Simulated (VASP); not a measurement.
The system is NiO.

```
CELL_PARAMETERS angstrom
3.62514 0.00000 0.00000
0.00000 3.62514 0.00000
0.00000 0.00000 4.52839
ATOMIC_POSITIONS crystal
Ni 0.00000 0.50000 0.24240
Ni 0.50000 0.00000 0.75760
O 0.50000 0.50000 0.00000
O 0.00000 0.00000 0.00000
```

```yaml
Program: VASP 6.6.1
Task: relaxation of cell and atoms
Functional: PBEsol
Potentials_or_basis: VASP PAW PBE potentials, release 64 (Ni, O)
Cutoff: 600 eV
k_mesh: 6 × 6 × 4
Occupations: gaussian, width 0.1 eV
Spin: collinear spin, ferromagnetic start
Starting_moments: "[1.21, 1.21, 0.37, 0.37] μB"
```

At the start: pressure -23.5 GPa; volume 14.88 Å³/atom.

How do energy, volume and symmetry change on relaxing?

Over 9 steps the energy falls by 831.2 meV/atom and the volume is 9.93 Å³/atom (-33.3 %); space group P4/nmm (No. 129, to 0.1 Å) before and after; moment 0.00 μB per cell.

The path:
```
step  energy change (eV)  largest force (eV/Å)  pressure (GPa)  volume (Å³)
   1              0.0000                3.3475          -23.46        59.51
   2             -1.7222                0.4262           21.64        42.63
   3             -1.8917                0.8961            3.63        45.70
   4             -1.8924                0.7999            4.86        45.45
   5             -2.4118                1.0516            3.50        45.36
   6             -3.1700                0.7890          -12.12        43.42
   7             -3.3073                0.0630           -3.12        39.91
   8             -3.3075                0.0435           -3.45        40.02
   9             -3.3248                0.0496            0.41        39.70
```

Final structure:
```
CELL_PARAMETERS angstrom
3.69791 0.00000 0.00000
0.00000 3.69791 0.00000
0.00000 0.00000 2.90340
ATOMIC_POSITIONS crystal
Ni 0.00000 0.50000 0.12989
Ni 0.50000 0.00000 0.87011
O 0.50000 0.50000 0.00000
O 0.00000 0.00000 0.00000
```

Caveat: the volume moved by over 15 % at a fixed basis, so the end points are rough; the moments typed at the start vanished in this run; the PAW data sets were made with another functional, which shifts forces and pressure a little; the relaxation stopped at a loose force limit of 0.05 eV/Å, so its end isn't a converged minimum.

The PBEsol cell relaxation behind this (4 atoms in its input) needed 7.4 min of wall time on one MPI rank of virtual AMD Turin. The command was `mpirun -np 1 vasp_std > vasp.out`. The host was shared, so the time is rough.
